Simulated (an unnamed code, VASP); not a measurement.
# Two plane-wave programs on Sc2Al

The input INCAR:

```
PREC     = Accurate       # precision mode
ENCUT    = 520            # plane-wave cutoff, eV
EDIFF    = 1E-6           # SCF threshold, eV
ISMEAR   = 0              # smearing method
SIGMA    = 0.1            # smearing width, eV
LREAL    = F              # projectors in reciprocal space
LASPH    = T              # aspherical terms in the spheres
NELM     = 60             # most SCF steps
ALGO     = Fast           # electronic algorithm
ISIF     = 2              # what is computed and relaxed
LWAVE    = F              # write WAVECAR
LCHARG   = F              # write CHGCAR
GGA      = PS             # functional
NBANDS   = 34             # bands
```

Contents of KPOINTS:

```
regular mesh
0
Gamma
  4 4 4
```

Contents of POSCAR:

```
Sc2Al
1.0
    4.8975982271     -0.0366055545     -0.0507007564
   -2.4805004536      4.2613745402      0.0154381728
   -0.0638490692     -0.0144138432      6.1747536439
Sc Al
4 2
Direct
    0.0011442837     -0.0220988435     -0.0005929822
    0.0200119774      0.0055233594      0.4920684052
    0.3284685611      0.6788900254      0.7567703594
    0.6601932642      0.3298386481      0.2615353841
    0.3262094397      0.6574383080      0.2443870971
    0.6627271114      0.3065041705      0.7347099420
```

Input for the unnamed code:

```yaml
crystal:
  lattice:
    - [4.8975982271, -0.0366055545, -0.0507007564]
    - [-2.4805004536, 4.2613745402, 0.0154381728]
    - [-0.0638490692, -0.0144138432, 6.1747536439]
  atoms:
    - { symbol: Sc, position: [0.0011442837, -0.0220988435, -0.0005929822] }
    - { symbol: Sc, position: [0.0200119774, 0.0055233594, 0.4920684052] }
    - { symbol: Sc, position: [0.3284685611, 0.6788900254, 0.7567703594] }
    - { symbol: Sc, position: [0.6601932642, 0.3298386481, 0.2615353841] }
    - { symbol: Al, position: [0.3262094397, 0.657438308, 0.2443870971] }
    - { symbol: Al, position: [0.6627271114, 0.3065041705, 0.734709942] }
basis:
  ecutwfc: 420
kpoints:
  mp_grid: { grid: [4, 4, 4] }
hamiltonian:
  xc: pbesol
scf:
  occupations: { method: gaussian, width: 0.1 }
output:
  forces: true
  stress: true
  eigenvalues: true
```

Change from the starting cell: kmesh displaced: [4, 4, 4] Gamma-centred.

Alike in both runs: task single point; functional PBEsol; k mesh 4 × 4 × 4; occupations gaussian, width 0.1 eV; no spin polarisation.

|  | VASP | unnamed code |
| --- | --- | --- |
| version | VASP 6.6.1 | unnamed code |
| potentials or method | VASP PAW PBE potentials, release 64 (Sc_sv, Al), cutoff 520 eV | scalar-relativistic, plane waves, PAW |
| valence electrons in the cell | 50 | 50 |

The unnamed code gave:

```
gap on the k mesh at the Fermi level (eV)                     : none
pressure (GPa)                                                : -1.8
traceless stress, the component that is largest in VASP (GPa) : 1.18
rms of the force components (eV/Å)                            : 0.468
```

Problem. Which values does VASP return?

Solution. gap on the k mesh at the Fermi level (eV): none; pressure (GPa): -1.7; traceless stress, the component that is largest in VASP (GPa): 1.18; rms of the force components (eV/Å): 0.470.

VASP's potentials were made for PBE, not for PBEsol. Atom by atom the forces differ by 0.002 eV/Å (rms over components). A gap of «none» marks a metal or a gap that the smearing closes. The functional is the same, so the differences come from potentials, cutoffs and numerics.

The k mesh is coarse, so the values compare programs but aren't converged.

How long it took:

|  | unnamed code | VASP |
| --- | --- | --- |
| wall time | 9.9 s | not given |
| run on | 1 thread | 1 core |
| processor | Intel Xeon Platinum 8259CL (Skylake/Cascade Lake) | Intel Xeon Platinum 8259CL (Skylake/Cascade Lake) |
| launch command | `dft run input.yaml --threads 1 --pin off --max-ram 2560MiB --backend cpu --events-out ev --progress --plain --runs-dir out` | `mpirun -np 1 vasp_std > vasp.out` |

Each time is that of a single run on a host shared with other jobs, which can slow it. A time includes anything else that the run computed. The unnamed code was a development build. These times show the scale of the cost.
